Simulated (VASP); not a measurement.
# Ba in VASP: single point with PBE

Aim: the single point of Ba with PBE.

Program: VASP 6.6.1. These are calculated values, not measurements. Logs are shortened: lines on timing, memory, paths and dates and some standing lists are left out, and cuts for length are marked.

### 1 The cell of the first run

The cell holds a sublattice, 2 atoms: a = 5.702 Å, b = 5.702 Å, c = 5.702 Å, α = 60.00°, β = 60.00°, γ = 60.00°.

### 2 Single point, PBE

INCAR

```
SYSTEM = Ba
  ALGO = Normal
  EDIFF = 1E-6
  ENCUT = 400
  GGA = PE
  GGA_COMPAT = .False.
  ISIF = 2
  ISMEAR = 0
  LASPH = .True.
  LCHARG = .False.
  LREAL = .False.
  LWAVE = .False.
  NBANDS = 17
  NELM = 120
  PREC = Accurate
  SIGMA = 0.1
```

KPOINTS

```
k-points
0
Gamma
  6 6 6
  0 0 0
```

POSCAR

```
Ba
1.0
    0.0000000000      4.0320000000      4.0320000000
    4.0320000000      0.0000000000      4.0320000000
    4.0320000000      4.0320000000      0.0000000000
Ba
2
Direct
    0.2500000000      0.2500000000      0.2500000000
    0.7500000000      0.7500000000      0.7500000000
```

Potentials or basis: VASP PAW PBE potentials, release 64 (Ba_sv).

Run with:

```bash
$ cat potpaw_PBE.64/Ba_sv/POTCAR > POTCAR
$ mpirun -np 1 vasp_std > vasp.out
```

OUTCAR:

```text
SYSTEM = Ba
   EDIFF = 1E-6
   ENCUT = 400
   GGA = PE
   ISIF = 2
   ISMEAR = 0
   LASPH = .True.
   LREAL = .False.
   NELM = 120
   PREC = Accurate

 ion  position               nearest neighbor table
   1  0.250  0.250  0.250-   2 4.03   2 4.03   2 4.03   2 4.03   2 4.03   2 4.03
   2  0.750  0.750  0.750-   1 4.03   1 4.03   1 4.03   1 4.03   1 4.03   1 4.03

  LATTYP: Found a face centered cubic cell.
 ALAT       =     8.0640000000

  Lattice vectors:

 A1 = (   0.0000000000,   4.0320000000,   4.0320000000)
 A2 = (   4.0320000000,   0.0000000000,   4.0320000000)
 A3 = (   4.0320000000,   4.0320000000,   0.0000000000)

Analysis of symmetry for initial positions (statically):
=====================================================================
 Subroutine PRICEL returns following result:

  LATTYP: Found a simple cubic cell.
 ALAT       =     4.0320000000

  Lattice vectors:

 A1 = (  -4.0320000000,   0.0000000000,   0.0000000000)
 A2 = (   0.0000000000,   0.0000000000,   4.0320000000)
 A3 = (   0.0000000000,   4.0320000000,   0.0000000000)

   2 primitive cells build up your supercell.

 Routine SETGRP: Setting up the symmetry group for a
 face centered cubic supercell.

 Subroutine GETGRP returns: Found 48 space group operations
 (whereof 48 operations were pure point group operations)
 out of a pool of 48 trial point group operations.

The static configuration has the point symmetry O_h .

Analysis of symmetry for dynamics (positions and initial velocities):
=====================================================================
 Subroutine PRICEL returns following result:

  LATTYP: Found a simple cubic cell.
 ALAT       =     4.0320000000

  Lattice vectors:

 A1 = (  -4.0320000000,   0.0000000000,   0.0000000000)
 A2 = (   0.0000000000,   0.0000000000,   4.0320000000)
 A3 = (   0.0000000000,   4.0320000000,   0.0000000000)

   2 primitive cells build up your supercell.

 Routine SETGRP: Setting up the symmetry group for a
 face centered cubic supercell.

 Subroutine GETGRP returns: Found 48 space group operations
 (whereof 48 operations were pure point group operations)
 out of a pool of 48 trial point group operations.

The dynamic configuration has the point symmetry O_h .

 Subroutine INISYM returns: Found 48 space group operations
 (whereof 48 operations are pure point group operations),
 and found     2 'primitive' translations

----------------------------------------------------------------------------------------

                                     Primitive cell

  volume of cell :      65.5483

  direct lattice vectors                    reciprocal lattice vectors
    -4.032000000  0.000000000  0.000000000    -0.248015873  0.000000000  0.000000000
     0.000000000  0.000000000  4.032000000     0.000000000  0.000000000  0.248015873
     0.000000000  4.032000000  0.000000000     0.000000000  0.248015873  0.000000000

  length of vectors
     4.032000000  4.032000000  4.032000000     0.248015873  0.248015873  0.248015873

  position of ions in fractional coordinates (direct lattice)
     0.500000000  0.500000000  0.500000000

  ion indices of the primitive-cell ions
   primitive index   ion index
                 1           1

----------------------------------------------------------------------------------------

 KPOINTS: k-points

Automatic generation of k-mesh.
 Grid dimensions read from file:
 generate k-points for:    6    6    6

 Generating k-lattice:

  Cartesian coordinates                     Fractional coordinates (reciprocal lattice)
    -0.020667989  0.020667989  0.020667989     0.166666667  0.000000000  0.000000000
     0.020667989 -0.020667989  0.020667989     0.000000000  0.166666667  0.000000000
     0.020667989  0.020667989 -0.020667989     0.000000000  0.000000000  0.166666667

  Length of vectors
     0.035798008  0.035798008  0.035798008

  Shift w.r.t. Gamma in fractional coordinates (k-lattice)
     0.000000000  0.000000000  0.000000000

 Subroutine IBZKPT returns following result:
 ===========================================

 Found     16 irreducible k-points:

 Following reciprocal coordinates:
            Coordinates               Weight
  0.000000  0.000000  0.000000      1.000000
  0.166667  0.000000  0.000000      8.000000
  0.333333  0.000000  0.000000      8.000000
  0.500000  0.000000  0.000000      4.000000
  0.166667  0.166667  0.000000      6.000000
  0.333333  0.166667  0.000000     24.000000
[... 8 lines left out ...]
 -0.333333  0.333333  0.166667     24.000000
 -0.333333  0.500000  0.166667     12.000000
   k-points           NKPTS =     16   k-points in BZ     NKDIM =     16   number of bands    NBANDS=     17
   number of dos      NEDOS =    301   number of ions     NIONS =      2
   total plane-waves  NPLWV =  64000
   dimension x,y,z NGX =    40 NGY =   40 NGZ =   40
   dimension x,y,z NGXF=    80 NGYF=   80 NGZF=   80
   ions per type =               2
   NGX,Y,Z   is equivalent  to a cutoff of  11.66, 11.66, 11.66 a.u.
   NGXF,Y,Z  is equivalent  to a cutoff of  23.32, 23.32, 23.32 a.u.
 SYSTEM =  Ba
   PREC   = accura    normal or accurate (medium, high low for compatibility)
   ISTART =      0    job   : 0-new  1-cont  2-samecut
   ICHARG =      2    charge: 1-file 2-atom 10-const
   ISPIN  =      1    spin polarized calculation?
   LNONCOLLINEAR =      F non collinear calculations
   LSORBIT =      F    spin-orbit coupling
   LASPH  =      T    aspherical Exc in radial PAW
   ENCUT  =  400.0 eV  29.40 Ry    5.42 a.u.   9.30  9.30  9.30*2*pi/ulx,y,z
   NELM   =    120;   NELMIN=  2; NELMDL= -5     # of ELM steps
   EDIFF  = 0.1E-05   stopping-criterion for ELM
   LREAL  =      F    real-space projection
   EDIFFG = 0.1E-04   stopping-criterion for IOM
   NSW    =      0    number of steps for IOM
   IBRION =     -1    ionic relax: 0-MD 1-quasi-New 2-CG
   NFREE  =      0    steps in history (QN), initial steepest desc. (CG)
   ISIF   =      2    stress and relaxation
   ISYM   =      2    0-nonsym 1-usesym 2-fastsym
   POTIM  = 0.5000    time-step for ionic-motion
   TEBEG  =    0.0;   TEEND  =   0.0 temperature during run
   PSTRESS=    0.0 pullay stress
   NELECT =      20.0000    total number of electrons
   NUPDOWN=      -1.0000    fix difference up-down
   EMIN   =  10.00;   EMAX   =-10.00  energy-range for DOS
   EFERMI =   0.00;   METHOD = LEGACY
   ISMEAR =     0;   SIGMA  =   0.10  broadening in eV -4-tet -1-fermi 0-gaus
   EFERMI_NEDOS =   21; number of points for ismear=-14 and -15
   IALGO  =     38    algorithm
   IMIX   =      4    mixing-type and parameters
     AMIX     =   0.40;   BMIX     =  1.00
     AMIX_MAG =   1.60;   BMIX_MAG =  1.00
  volume/ion in A,a.u.               =      65.55       442.34
  Fermi-wavevector in a.u.,A,eV,Ry     =   0.874757  1.653052 10.411186  0.765201
  Thomas-Fermi vector in A             =   1.994333
   LORBIT       =      0    0 simple, 1 ext, 2 COOP (PROOUT), +10 PAW based schemes
   GGA     = PE    functional components
   LHFCALC =     F    Hartree Fock is set to
   AEXX    =    0.0000 exact exchange contribution
   IVDW    =     0    specifies the selected vdW correction
   LEPSILON=     F    determine dielectric tensor
   LRPA    =     F    only Hartree local field effects (RPA)
 non-spin polarized calculation
 Gauss-broadening in eV      SIGMA  =   0.10
  energy-cutoff  :      400.00
  volume of cell :      131.10
 maximum number of plane-waves:      2421
 NGX is ok and might be reduce to    40
   NGX = 19   NGY = 19   NGZ = 19

 number of electron      19.9999999 magnetization

 Free energy of the ion-electron system (eV)
  ---------------------------------------------------
  ext. energy  EPLUGINS =         0.00000000
  ---------------------------------------------------
  free energy    TOTEN  =        -3.18522204 eV

  energy without entropy =       -3.17697390  energy(sigma->0) =       -3.18109797

 E-fermi :   1.5242     XC(G=0):  -7.2662

 val. band max:        1.5145851745   @ k =  -0.3333   0.3333   0.0000
 cond. band min:       1.5267401401   @ k =   0.0000   0.0000   0.0000
 fundamental gap:      0.0121549656
 Fermi energy:         1.5242365762

 k-point     1 :       0.0000    0.0000    0.0000
  band No.  band energies     occupation
      1     -27.7858      2.00000
      2     -27.6508      2.00000
      3     -13.1025      2.00000
      4     -13.1025      2.00000
      5     -13.1025      2.00000
      6     -12.6710      2.00000
[... 9 lines left out ...]
     16       6.0186      0.00000
     17       6.0186      0.00000

 k-point     2 :       0.1667    0.0000    0.0000
  band No.  band energies     occupation
      1     -27.7767      2.00000
      2     -27.6597      2.00000
      3     -13.0827      2.00000
      4     -13.0772      2.00000
      5     -13.0772      2.00000
      6     -12.7114      2.00000
[... 9 lines left out ...]
     16       5.6043      0.00000
     17       5.6202      0.00000

 k-point     3 :       0.3333    0.0000    0.0000
  band No.  band energies     occupation
      1     -27.7517      2.00000
      2     -27.6841      2.00000
      3     -13.0232      2.00000
      4     -13.0056      2.00000
      5     -13.0056      2.00000
      6     -12.8116      2.00000
[... 9 lines left out ...]
     16       4.6321      0.00000
     17       4.6370      0.00000

 k-point     4 :       0.5000    0.0000    0.0000
  band No.  band energies     occupation
      1     -27.7177      2.00000
      2     -27.7177      2.00000
      3     -12.9274      2.00000
      4     -12.9274      2.00000
      5     -12.9018      2.00000
      6     -12.9018      2.00000
[... 9 lines left out ...]
     16       3.8896      0.00000
     17       3.8918      0.00000

 k-point     5 :       0.1667    0.1667    0.0000
  band No.  band energies     occupation
      1     -27.7744      2.00000
      2     -27.6618      2.00000
      3     -13.1220      2.00000
      4     -13.1220      2.00000
      5     -12.9749      2.00000
      6     -12.8286      2.00000
[... 9 lines left out ...]
     16       5.2517      0.00000
     17       5.2518      0.00000

 k-point     6 :       0.3333    0.1667    0.0000
  band No.  band energies     occupation
      1     -27.7568      2.00000
      2     -27.6788      2.00000
      3     -13.1143      2.00000
      4     -13.1102      2.00000
      5     -12.9703      2.00000
      6     -12.8517      2.00000
[... 9 lines left out ...]
     16       4.4756      0.00000
     17       4.5008      0.00000

 k-point     7 :       0.5000    0.1667    0.0000
  band No.  band energies     occupation
      1     -27.7288      2.00000
      2     -27.7063      2.00000
      3     -13.0865      2.00000
      4     -13.0547      2.00000
      5     -13.0416      2.00000
      6     -12.7724      2.00000
[... 9 lines left out ...]
     16       3.5541      0.00000
     17       4.3997      0.00000

 k-point     8 :      -0.3333    0.1667    0.0000
  band No.  band energies     occupation
      1     -27.7372      2.00000
      2     -27.6982      2.00000
      3     -13.1468      2.00000
      4     -12.9491      2.00000
      5     -12.9305      2.00000
      6     -12.8882      2.00000
[... 9 lines left out ...]
     16       3.6387      0.00000
     17       4.1447      0.00000
[... 43 lines left out ...]
      1     -27.7368      2.00000
      2     -27.6978      2.00000
      3     -13.2160      2.00000
      4     -13.1470      2.00000
      5     -13.1426      2.00000
      6     -12.6591      2.00000
[... 9 lines left out ...]
     16       3.7548      0.00000
     17       4.3439      0.00000

 k-point    12 :      -0.3333    0.3333    0.0000
  band No.  band energies     occupation
      1     -27.7174      2.00000
      2     -27.7173      2.00000
      3     -13.2226      2.00000
      4     -13.0728      2.00000
      5     -13.0593      2.00000
      6     -12.7566      2.00000
[... 9 lines left out ...]
     16       3.7721      0.00000
     17       4.5534      0.00000

 k-point    13 :       0.5000    0.5000    0.0000
  band No.  band energies     occupation
      1     -27.7396      2.00000
      2     -27.6946      2.00000
      3     -13.2637      2.00000
      4     -13.1794      2.00000
      5     -13.1794      2.00000
      6     -12.6161      2.00000
[... 9 lines left out ...]
     16       4.4094      0.00000
     17       4.4570      0.00000

 k-point    14 :       0.5000    0.3333    0.1667
  band No.  band energies     occupation
      1     -27.7400      2.00000
      2     -27.6950      2.00000
      3     -13.1813      2.00000
      4     -13.1052      2.00000
      5     -13.0288      2.00000
      6     -12.7811      2.00000
[... 9 lines left out ...]
     16       3.9162      0.00000
     17       4.4014      0.00000

 k-point    15 :      -0.3333    0.3333    0.1667
  band No.  band energies     occupation
      1     -27.7174      2.00000
      2     -27.7174      2.00000
      3     -13.1808      2.00000
      4     -13.1808      2.00000
      5     -12.9089      2.00000
      6     -12.9089      2.00000
[... 9 lines left out ...]
     16       3.5454      0.00000
     17       4.7606      0.00000

 k-point    16 :      -0.3333    0.5000    0.1667
  band No.  band energies     occupation
      1     -27.7284      2.00000
      2     -27.7060      2.00000
      3     -13.2429      2.00000
      4     -13.2008      2.00000
      5     -13.0463      2.00000
      6     -12.7652      2.00000
[... 9 lines left out ...]
     16       4.0812      0.00000
     17       4.2970      0.00000

------------------------ aborting loop because EDIFF is reached ----------------------------------------

  FORCE on cell =-STRESS in cart. coord.  units (eV):
  Direction    XX          YY          ZZ          XY          YZ          ZX
  --------------------------------------------------------------------------------------
  -------------------------------------------------------------------------------------
  Total       -0.3080216     -0.3080216     -0.3080216     -0.0000000      0.0000000     -0.0000000
  in kB       -3.7644387     -3.7644387     -3.7644387     -0.0000000      0.0000000     -0.0000000
  external PRESSURE =      -3.7644387 kB  Pullay stress =       0.0000000 kB

 VOLUME and BASIS-vectors are now :
 -----------------------------------------------------------------------------
  energy-cutoff  :      400.00
  volume of cell :      131.10
      direct lattice vectors                 reciprocal lattice vectors
     0.000000000  4.032000000  4.032000000    -0.124007937  0.124007937  0.124007937
     4.032000000  0.000000000  4.032000000     0.124007937 -0.124007937  0.124007937
     4.032000000  4.032000000  0.000000000     0.124007937  0.124007937 -0.124007937

 POSITION                                       TOTAL-FORCE (eV/Angst)
 -----------------------------------------------------------------------------------
      2.01600      2.01600      2.01600         0.000000      0.000000      0.000000
      6.04800      6.04800      6.04800        -0.000000     -0.000000     -0.000000
 -----------------------------------------------------------------------------------
    total drift:                                0.000000     -0.000000      0.000000

  FREE ENERGIE OF THE ION-ELECTRON SYSTEM (eV)
  ---------------------------------------------------
  free  energy   TOTEN  =        -3.1852220442 eV

  energy  without entropy=       -3.1769738980  energy(sigma->0) =       -3.18109797
```

Run time: 45 s. Hardware: 1 thread of AMD EPYC 7R43 (Zen 3), shared host; peak memory 0.19 GiB.

Results:

```yaml
Free_energy: -3.1852 eV
Pressure: -0.4 GPa
Band_gap_on_the_k_mesh: zero (bands 10 and 11 overlap by 0.06 eV)
```

Levels at points of the mesh, in eV from the Fermi level:
| k point | band 7 | band 8 | band 9 | band 10 | band 11 | band 12 | band 13 | band 14 |
| --- | --- | --- | --- | --- | --- | --- | --- | --- |
| (0.00, 0.00, 0.00) | -14.20 | -14.20 | -2.64 | -0.07 | -0.07 | -0.07 | 0.00 | 0.00 |
| (0.50, 0.00, 0.00) | -14.43 | -14.43 | -0.66 | -0.66 | 1.23 | 1.23 | 1.23 | 1.23 |
| (0.50, 0.50, 0.00) | -14.14 | -14.09 | -0.96 | -0.82 | 0.54 | 0.55 | 0.59 | 2.43 |

Caveat: spin-orbit coupling is left out, which moves the levels of the heavy elements.
